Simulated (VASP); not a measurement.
# TaSi27C26 (a cell with a defect) in VASP: notebook

The runs below take TaSi27C26 (a cell with a defect) through single point, relaxation of the atoms, with PBE.

All numbers are computed with VASP 6.6.1; they aren't measurements. Logs are shortened: lines on timing, memory, paths and dates and some standing lists are left out, and cuts for length are marked.

### 1 The cell of the first run

The cell holds a defect, 54 atoms: a = 9.245 Å, b = 9.245 Å, c = 9.245 Å, α = 60.00°, β = 60.00°, γ = 60.00°.

### 2 Single point, PBE, collinear spin

INCAR

```
SYSTEM = TaSi27C26
PREC = Accurate ; ENCUT = 520
EDIFF = 1E-6 ; ISMEAR = -1
SIGMA = 0.01 ; LREAL = Auto
LASPH = .True. ; NELM = 150
ALGO = Normal ; ISIF = 2
LWAVE = .False. ; LCHARG = .False.
ISPIN = 2 ; MAGMOM = 0 0 0 0 0 0 0 0 0 0 0 0 0 0 0 0 0 0 0 0 0 0 0 0 0 0 0 1 0 0 0 0 0 0 0 0 0 0 0 0 0 0 0 0 0 0 0 0 0 0 0 0 0 0
LORBIT = 11 ; LMAXMIX = 4
GGA = PE ; NBANDS = 148
LUSENCCL = .False.
```

KPOINTS

```
Automatic mesh
0
Gamma
  3 3 3
  0 0 0
```

POSCAR

```
TaSi27C26
1.0
    0.0000000000      6.5370000000      6.5370000000
    6.5370000000      0.0000000000      6.5370000000
    6.5370000000      6.5370000000      0.0000000000
Si Ta C
27 1 26
Direct
   -0.0190403337     -0.0190403337     -0.0190403337
   -0.0190403337     -0.0190403337      0.3904543344
   -0.0001522255     -0.0001522255      0.6668188921
   -0.0190403337      0.3904543344     -0.0190403337
   -0.0008419187      0.3341938488      0.3341938488
   -0.0008419187      0.3341938488      0.6657875544
   -0.0001522255      0.6668188921     -0.0001522255
   -0.0008419187      0.6657875544      0.3341938488
   -0.0001522255      0.6668188921      0.6668188921
    0.3904543344     -0.0190403337     -0.0190403337
    0.3341938488     -0.0008419187      0.3341938488
    0.3341938488     -0.0008419187      0.6657875544
    0.3341938488      0.3341938488     -0.0008419187
    0.3333333333      0.3333333333      0.3333333333
    0.3341938488      0.3341938488      0.6657875544
    0.3341938488      0.6657875544     -0.0008419187
    0.3341938488      0.6657875544      0.3341938488
    0.3333591237      0.6666580699      0.6666580699
    0.6668188921     -0.0001522255     -0.0001522255
    0.6657875544     -0.0008419187      0.3341938488
    0.6668188921     -0.0001522255      0.6668188921
    0.6657875544      0.3341938488     -0.0008419187
    0.6657875544      0.3341938488      0.3341938488
    0.6666580699      0.3333591237      0.6666580699
    0.6668188921      0.6668188921     -0.0001522255
    0.6666580699      0.6666580699      0.3333591237
    0.6666580699      0.6666580699      0.6666580699
    0.0833333333      0.0833333333      0.0833333333
    0.0856129986      0.0856129986      0.4215063425
    0.0856129986      0.0856129986      0.7406009936
    0.0856129986      0.4215063425      0.0856129986
    0.0833559859      0.4166591158      0.4166591158
    0.0856129986      0.4215063425      0.7406009936
    0.0856129986      0.7406009936      0.0856129986
    0.0856129986      0.7406009936      0.4215063425
    0.0836995192      0.7498779380      0.7498779380
    0.4215063425      0.0856129986      0.0856129986
    0.4166591158      0.0833559859      0.4166591158
    0.4215063425      0.0856129986      0.7406009936
    0.4166591158      0.4166591158      0.0833559859
    0.4166591158      0.4166591158      0.4166591158
    0.4166183522      0.4166183522      0.7500483145
    0.4215063425      0.7406009936      0.0856129986
    0.4166183522      0.7500483145      0.4166183522
    0.4166183522      0.7500483145      0.7500483145
    0.7406009936      0.0856129986      0.0856129986
    0.7406009936      0.0856129986      0.4215063425
    0.7498779380      0.0836995192      0.7498779380
    0.7406009936      0.4215063425      0.0856129986
    0.7500483145      0.4166183522      0.4166183522
    0.7500483145      0.4166183522      0.7500483145
    0.7498779380      0.7498779380      0.0836995192
    0.7500483145      0.7500483145      0.4166183522
    0.7498779380      0.7498779380      0.7498779380
```

Potentials or basis: VASP PAW PBE potentials, release 64 (Si, Ta_pv, C).

On the command line:

```
$ cat potpaw_PBE.64/Si/POTCAR potpaw_PBE.64/Ta_pv/POTCAR potpaw_PBE.64/C/POTCAR > POTCAR
$ mpirun -np 1 vasp_std > vasp.out
```

OUTCAR:

```text
SYSTEM = TaSi27C26
   PREC = Accurate
   ENCUT = 520
   EDIFF = 1E-6
   ISMEAR = -1
   LREAL = Auto
   LASPH = .True.
   NELM = 150
   ISIF = 2
   ISPIN = 2
   LORBIT = 11
   GGA = PE

 ion  position               nearest neighbor table
   1  0.981  0.981  0.981-  30 1.86  34 1.86  46 1.86  28 2.32   7 2.74  19 2.74   3 2.74   8 3.12
                            12 3.12   6 3.12  20 3.12  16 3.12  22 3.12
   2  0.981  0.981  0.390-  29 1.86  35 1.86  47 1.86  28 2.32   3 2.74   9 2.74  21 2.74  11 3.12
                             5 3.12  17 3.12  23 3.12   8 3.12  20 3.12
   3  1.000  1.000  0.667-  29 1.85  30 1.85  36 1.89  48 1.89   2 2.74   1 2.74   7 3.08   9 3.08
                            19 3.08  21 3.08  18 3.08  24 3.08   5 3.08  11 3.08   6 3.08  12 3.08
   4  0.981  0.390  0.981-  31 1.86  33 1.86  49 1.86  28 2.32   7 2.74   9 2.74  25 2.74  13 3.12
                             5 3.12  15 3.12  23 3.12   6 3.12  22 3.12
   5  0.999  0.334  0.334-  29 1.88  31 1.88  50 1.88  32 1.88   6 3.07   8 3.07  24 3.07  26 3.07
                            14 3.08  23 3.08   7 3.08   3 3.08  11 3.10  13 3.10   4 3.12   2 3.12
   6  0.999  0.334  0.666-  33 1.88  30 1.88  51 1.88  32 1.88   5 3.07   8 3.07  24 3.07  27 3.07
                            14 3.08  22 3.08   9 3.08   3 3.08  15 3.10  12 3.10   1 3.12   4 3.12
   7  1.000  0.667  1.000-  31 1.85  34 1.85  36 1.89  52 1.89   4 2.74   1 2.74   3 3.08   9 3.08
                            19 3.08  25 3.08  18 3.08  26 3.08   5 3.08  13 3.08   8 3.08  16 3.08
   8  0.999  0.666  0.334-  34 1.88  35 1.88  53 1.88  32 1.88   5 3.07   6 3.07  26 3.07  27 3.07
                            14 3.08  20 3.08   9 3.08   7 3.08  17 3.10  16 3.10   1 3.12   2 3.12
   9  1.000  0.667  0.667-  33 1.85  35 1.85  54 1.89  36 1.89   2 2.74   4 2.74   3 3.08   7 3.08
[... 62 lines left out ...]
  53  0.750  0.750  0.417-   8 1.88  20 1.88  26 1.89  27 1.89
  54  0.750  0.750  0.750-  27 1.88  21 1.89  25 1.89   9 1.89

  LATTYP: Found a face centered cubic cell.
 ALAT       =    13.0740000000

  Lattice vectors:

 A1 = (   0.0000000000,   6.5370000000,   6.5370000000)
 A2 = (   6.5370000000,   0.0000000000,   6.5370000000)
 A3 = (   6.5370000000,   6.5370000000,   0.0000000000)

Analysis of symmetry for initial positions (statically):
=====================================================================
 Subroutine PRICEL returns:
 Original cell was already a primitive cell.

 Routine SETGRP: Setting up the symmetry group for a
 face centered cubic supercell.

 Subroutine GETGRP returns: Found 24 space group operations
 (whereof  6 operations were pure point group operations)
 out of a pool of 48 trial point group operations.

The static configuration has the point symmetry C_3v.
 The point group associated with its full space group is T_d .

Analysis of symmetry for dynamics (positions and initial velocities):
=====================================================================
 Subroutine PRICEL returns:
 Original cell was already a primitive cell.

 Routine SETGRP: Setting up the symmetry group for a
 face centered cubic supercell.

 Subroutine GETGRP returns: Found 24 space group operations
 (whereof  6 operations were pure point group operations)
 out of a pool of 48 trial point group operations.

The dynamic configuration has the point symmetry C_3v.
 The point group associated with its full space group is T_d .

Analysis of structural, dynamic, and magnetic symmetry:
=====================================================================
 Subroutine PRICEL returns:
 Original cell was already a primitive cell.

 Routine SETGRP: Setting up the symmetry group for a
 face centered cubic supercell.

 Subroutine GETGRP returns: Found 24 space group operations
 (whereof  6 operations were pure point group operations)
 out of a pool of 48 trial point group operations.

The overall configuration has the point symmetry C_3v.
 The point group associated with its full space group is T_d .

 Subroutine INISYM returns: Found 24 space group operations
 (whereof  6 operations are pure point group operations),
 and found     1 'primitive' translations

----------------------------------------------------------------------------------------

                                     Primitive cell
[... 169 lines left out ...]
   LNONCOLLINEAR =      F non collinear calculations
   LSORBIT =      F    spin-orbit coupling
   LASPH  =      T    aspherical Exc in radial PAW
   ENCUT  =  520.0 eV  38.22 Ry    6.18 a.u.  17.19 17.19 17.19*2*pi/ulx,y,z
   NELM   =    150;   NELMIN=  2; NELMDL= -5     # of ELM steps
   EDIFF  = 0.1E-05   stopping-criterion for ELM
   LREAL  =      T    real-space projection
   EDIFFG = 0.1E-04   stopping-criterion for IOM
   NSW    =      0    number of steps for IOM
   IBRION =     -1    ionic relax: 0-MD 1-quasi-New 2-CG
   NFREE  =      0    steps in history (QN), initial steepest desc. (CG)
   ISIF   =      2    stress and relaxation
   ISYM   =      2    0-nonsym 1-usesym 2-fastsym
   POTIM  = 0.5000    time-step for ionic-motion
   TEBEG  =    0.0;   TEEND  =   0.0 temperature during run
   PSTRESS=    0.0 pullay stress
   NELECT =     223.0000    total number of electrons
   NUPDOWN=      -1.0000    fix difference up-down
   EMIN   =  10.00;   EMAX   =-10.00  energy-range for DOS
   EFERMI =   0.00;   METHOD = LEGACY
   ISMEAR =    -1;   SIGMA  =   0.01  broadening in eV -4-tet -1-fermi 0-gaus
   EFERMI_NEDOS =   21; number of points for ismear=-14 and -15
   IALGO  =     38    algorithm
   IMIX   =      4    mixing-type and parameters
     AMIX     =   0.40;   BMIX     =  1.00
     AMIX_MAG =   1.60;   BMIX_MAG =  1.00
  volume/ion in A,a.u.               =      10.35        69.82
  Fermi-wavevector in a.u.,A,eV,Ry     =   1.205373  2.277824 19.768218  1.452923
  Thomas-Fermi vector in A             =   2.341071
   LORBIT       =     11    0 simple, 1 ext, 2 COOP (PROOUT), +10 PAW based schemes
   GGA     = PE    functional components
   LHFCALC =     F    Hartree Fock is set to
   AEXX    =    0.0000 exact exchange contribution
   IVDW    =     0    specifies the selected vdW correction
   LEPSILON=     F    determine dielectric tensor
   LRPA    =     F    only Hartree local field effects (RPA)
 spin polarized calculation
  energy-cutoff  :      520.00
  volume of cell :      558.68
 maximum number of plane-waves:     15070
 NGX is ok and might be reduce to    70

 number of electron     222.9999998 magnetization       0.4073110

 Free energy of the ion-electron system (eV)
  ---------------------------------------------------
  ext. energy  EPLUGINS =         0.00000000
  ---------------------------------------------------
  free energy    TOTEN  =      -397.20768905 eV

  energy without entropy =     -397.20124887  energy(sigma->0) =     -397.20446896

 E-fermi :   9.9400     XC(G=0): -11.4819

 val. band max:        9.9390990359   @ k =   0.3333   0.0000   0.0000
 cond. band min:       9.9527309483   @ k =  -0.3333   0.3333   0.0000
 fundamental gap:      0.0136319123
 Fermi energy:         9.9400236635

 spin component 1

 k-point     1 :       0.0000    0.0000    0.0000
  band No.  band energies     occupation
      1     -23.9261      1.00000
      2     -23.9261      1.00000
      3     -23.9261      1.00000
      4      -7.3079      1.00000
      5      -5.4497      1.00000
      6      -5.4497      1.00000
[... 493 lines left out ...]
    122      12.6571      0.00000
    123      12.7484      0.00000
 Fermi energy:         9.9400236635

 spin component 2

 k-point     1 :       0.0000    0.0000    0.0000
  band No.  band energies     occupation
      1     -23.8046      1.00000
      2     -23.8046      1.00000
      3     -23.8046      1.00000
      4      -7.3045      1.00000
      5      -5.4459      1.00000
      6      -5.4459      1.00000
[... 493 lines left out ...]
    122      12.6903      0.00000
    123      12.7607      0.00000
 [bands above 123 left out]

------------------------ aborting loop because EDIFF is reached ----------------------------------------

  FORCE on cell =-STRESS in cart. coord.  units (eV):
  Direction    XX          YY          ZZ          XY          YZ          ZX
  --------------------------------------------------------------------------------------
  -------------------------------------------------------------------------------------
  Total       39.5665181     39.5665181     39.5665181      0.0000000      0.0000000     -0.0000000
  in kB      113.4678864    113.4678864    113.4678864      0.0000000      0.0000000     -0.0000000
  external PRESSURE =     113.4678864 kB  Pullay stress =       0.0000000 kB

 VOLUME and BASIS-vectors are now :
 -----------------------------------------------------------------------------
  energy-cutoff  :      520.00
  volume of cell :      558.68
      direct lattice vectors                 reciprocal lattice vectors
     0.000000000  6.537000000  6.537000000    -0.076487685  0.076487685  0.076487685
     6.537000000  0.000000000  6.537000000     0.076487685 -0.076487685  0.076487685
     6.537000000  6.537000000  0.000000000     0.076487685  0.076487685 -0.076487685

 POSITION                                       TOTAL-FORCE (eV/Angst)
 -----------------------------------------------------------------------------------
     12.82507     12.82507     12.82507        -0.013679     -0.013679     -0.013679
      8.96493      8.96493     12.82507         0.013679      0.013679     -0.013679
     10.89500     10.89500     13.07201         0.000000      0.000000      0.004702
      8.96493     12.82507      8.96493         0.013679     -0.013679      0.013679
      4.36925      8.71612      8.71612         0.004579     -0.000630     -0.000630
      6.53688     10.88375      8.71612         0.000630     -0.004579     -0.000630
[... 46 lines left out ...]
      7.62650      7.62650      9.80613         0.000000      0.000000      0.005462
      9.80390      9.80390      9.80390         0.010000      0.010000      0.010000
 -----------------------------------------------------------------------------------
    total drift:                               -0.000032     -0.000032     -0.000032

  FREE ENERGIE OF THE ION-ELECTRON SYSTEM (eV)
  ---------------------------------------------------
  free  energy   TOTEN  =      -397.2076890490 eV

  energy  without entropy=     -397.2012488713  energy(sigma->0) =     -397.20446896

 total charge

# of ion       s       p       d       tot
------------------------------------------
    1        0.736   1.097   0.000   1.833
    2        0.736   1.097   0.000   1.833
    3        0.711   0.981   0.000   1.691
    4        0.736   1.097   0.000   1.833
    5        0.707   0.972   0.000   1.679
    6        0.707   0.972   0.000   1.679
[... 46 lines left out ...]
   53        0.838   1.711   0.000   2.549
   54        0.840   1.705   0.000   2.546
--------------------------------------------------
tot         41.640  77.375   2.801 121.816

 magnetization (x)

# of ion       s       p       d       tot
------------------------------------------
    1       -0.001  -0.001   0.000  -0.002
    2       -0.001  -0.001   0.000  -0.002
    3       -0.000   0.001   0.000   0.001
    4       -0.001  -0.001   0.000  -0.002
    5        0.000   0.000   0.000   0.000
    6        0.000   0.000   0.000   0.000
[... 46 lines left out ...]
   53       -0.000  -0.000   0.000  -0.000
   54       -0.000  -0.000   0.000  -0.000
--------------------------------------------------
tot          0.014   0.034   0.191   0.239
```

It took 4.1 min on 1 × NVIDIA H100 80GB with 1 thread of AMD EPYC 7R13 (Zen 3), shared host; peak memory 1.9 GiB.

What came out:

```yaml
Free_energy: -397.2077 eV
Pressure: 11.3 GPa
Largest_force: 0.024 eV/Å
Net_moment: 0.41 μB per cell
Site_moments: Si -0.00, +0.00 (each value once); Ta +0.20; C +0.00, -0.00 (each value once) μB
Valence_electrons_inside_the_program's_atomic_spheres: Si 1.83, 1.69, 1.68 (each value once); Ta 9.37; C 2.56, 2.55 (each value once)
```

Forces in eV/Å, atoms in the order of the input:
```
Si  -0.014 -0.014 -0.014
Si   0.014  0.014 -0.014
Si   0.000  0.000  0.005
Si   0.014 -0.014  0.014
Si   0.005 -0.001 -0.001
Si   0.001 -0.005 -0.001
Si   0.000  0.005  0.000
Si   0.001 -0.001 -0.005
Si  -0.005  0.000  0.000
Si  -0.014  0.014  0.014
Si  -0.001  0.005 -0.001
Si  -0.005  0.001 -0.001
Si  -0.001 -0.001  0.005
Si   0.000  0.000  0.000
Si   0.001  0.001  0.005
Si  -0.005 -0.001  0.001
Si   0.001  0.005  0.001
Si  -0.010  0.010  0.010
Si   0.005  0.000  0.000
Si  -0.001  0.001 -0.005
Si   0.000 -0.005  0.000
Si  -0.001 -0.005  0.001
Si   0.005  0.001  0.001
Si   0.010 -0.010  0.010
Si   0.000  0.000 -0.005
Si   0.010  0.010 -0.010
Si  -0.010 -0.010 -0.010
Ta   0.000  0.000  0.000
C   -0.005 -0.005 -0.021
C    0.005  0.005 -0.021
C   -0.005 -0.021 -0.005
C   -0.006  0.006  0.006
C    0.021  0.005 -0.005
C    0.005 -0.021  0.005
C    0.021 -0.005  0.005
C    0.010 -0.010 -0.010
C   -0.021 -0.005 -0.005
C    0.006 -0.006  0.006
C    0.005  0.021 -0.005
C    0.006  0.006 -0.006
C   -0.006 -0.006 -0.006
C    0.000  0.000 -0.005
C    0.005 -0.005  0.021
C    0.000 -0.005  0.000
C    0.005  0.000  0.000
C   -0.021  0.005  0.005
C   -0.005  0.021  0.005
C   -0.010  0.010 -0.010
C   -0.005  0.005  0.021
C   -0.005  0.000  0.000
C    0.000  0.005  0.000
C   -0.010 -0.010  0.010
C    0.000  0.000  0.005
C    0.010  0.010  0.010
```

Levels at points of the mesh, in eV from the Fermi level:
Spin up:
| k point | band 109 | band 110 | band 111 | band 112 | band 113 | band 114 | band 115 | band 116 |
| --- | --- | --- | --- | --- | --- | --- | --- | --- |
| (0.00, 0.00, 0.00) | -1.10 | -1.10 | -1.10 | -0.38 | -0.38 | 0.61 | 0.61 | 0.61 |
Spin down:
| k point | band 108 | band 109 | band 110 | band 111 | band 112 | band 113 | band 114 | band 115 |
| --- | --- | --- | --- | --- | --- | --- | --- | --- |
| (0.00, 0.00, 0.00) | -1.99 | -1.04 | -1.04 | -1.04 | -0.22 | -0.22 | 0.62 | 0.62 |

Caveat: spin-orbit coupling is left out, which moves the levels of the heavy elements.

(Part 1 of 2 ends here.)
